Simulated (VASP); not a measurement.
Y4C3:

```xyz
7
Lattice="4.3980 0.0000 0.0000 0.0000 4.3980 0.0000 0.0000 0.0000 4.3980" Properties=species:S:1:pos:R:3 pbc="T T T"
Y     2.1990    0.0000    0.0000
Y     0.0000    2.1990    0.0000
Y     0.0000    0.0000    2.1990
Y     2.1990    2.1990    2.1990
C     0.0000    2.1990    2.1990
C     2.1990    0.0000    2.1990
C     2.1990    2.1990    0.0000
```

The cell was generated, and may not be a known phase.

| Item | Value |
| --- | --- |
| Program | VASP 6.6.1 |
| Task | relaxation of cell and atoms |
| Functional | PBE |
| Potentials or basis | VASP PAW PBE potentials, release 64 (Y_sv, C) |
| Cutoff | 600 eV |
| k mesh | 4 × 4 × 4 |
| Occupations | gaussian, width 0.1 eV |
| Spin | no spin polarisation |

At the start: pressure 93.2 GPa; volume 12.15 Å³/atom.

**Question.** Where does the relaxation end?

**Answer.** Over 5 steps the energy falls by 1360.2 meV/atom and the volume is 18.57 Å³/atom (+52.8 %); space group Pm-3m (No. 221, to 0.1 Å) before and after.

Step by step:
```tsv
step	energy change (eV)	largest force (eV/Å)	pressure (GPa)	volume (Å³)
1	0.0000	0.0000	93.16	85.07
2	-2.5607	0.0000	-20.58	205.09
3	-9.4948	0.0000	-2.56	133.30
4	-9.5189	0.0000	-0.78	131.02
5	-9.5213	0.0000	0.07	129.97
```

Final structure:
```xyz
7
Lattice="5.0654 0.0000 0.0000 0.0000 5.0654 0.0000 0.0000 0.0000 5.0654" Properties=species:S:1:pos:R:3 pbc="T T T"
Y     2.5327    0.0000    0.0000
Y     0.0000    2.5327    0.0000
Y     0.0000    0.0000    2.5327
Y     2.5327    2.5327    2.5327
C     0.0000    2.5327    2.5327
C     2.5327    0.0000    2.5327
C     2.5327    2.5327    0.0000
```

Caveat: the volume moved by over 15 % at a fixed basis, so the end points are rough.

Cost: the PBE cell relaxation behind this (7 atoms in its input) needed 3.9 min on one MPI rank of Intel Xeon Platinum 8375C (Ice Lake). The command was `mpirun -np 1 vasp_std > vasp.out`. The host was shared with other jobs.
